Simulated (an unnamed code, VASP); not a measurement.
**Na in VASP and in the unnamed code**

```
Na
1.0
     6.69669    0.00000    0.00000
     0.00000    6.69669    0.00000
     0.00000    0.00000    6.69669
Na
8
Direct
  0.00000 0.00000 0.00000
  0.50000 0.25000 0.00000
  0.50000 0.75000 0.00000
  0.00000 0.50000 0.25000
  0.25000 0.00000 0.50000
  0.75747 0.00000 0.50000
  0.50000 0.50000 0.50000
  0.00000 0.50000 0.75000
```

Alike in both runs: task single point; functional PBE; k mesh 6 × 6 × 6; occupations gaussian, width 0.05 eV; no spin polarisation.

|  | VASP | unnamed code |
| --- | --- | --- |
| version | VASP 6.6.1 | unnamed code |
| potentials or method | VASP PAW PBE potentials, release 64 (Na_pv) | scalar-relativistic, plane waves, PAW |
| plane-wave cutoff (eV) | 520 | 420 |
| valence electrons in the cell | 56 | 72 |

```csv
,VASP,unnamed code,unnamed code less VASP
gap on the k mesh at the Fermi level (eV),none,none,-
pressure (GPa),0.0,0.0,0.00
rms of the force components (eV/Å),0.015,0.015,-0.0002
```

Atom by atom the forces differ by 0.000 eV/Å (rms over components). A gap of «none» marks a metal or a gap that the smearing closes. VASP's potentials hold 56 valence electrons a cell and the unnamed code's 72, so a difference there can come from the potentials and not from the codes.

Cost of the runs:

|  | VASP | unnamed code |
| --- | --- | --- |
| wall time | not given | 58 s |
| run on | 1 core | 2 threads |
| processor | Intel Xeon 6975P-C (Granite Rapids) | Intel Xeon at 2.7 GHz |
| launch command | `mpirun -np 1 vasp_std > vasp.out` | `dft run input.yaml --threads 2 --pin off --max-ram 4096MiB --backend cpu --events-out ev --progress --plain --runs-dir out` |

Each time is that of a single run on a shared host, so it is rough. A time includes anything else that the run computed. The unnamed code was a development build. These times show the scale of the cost.
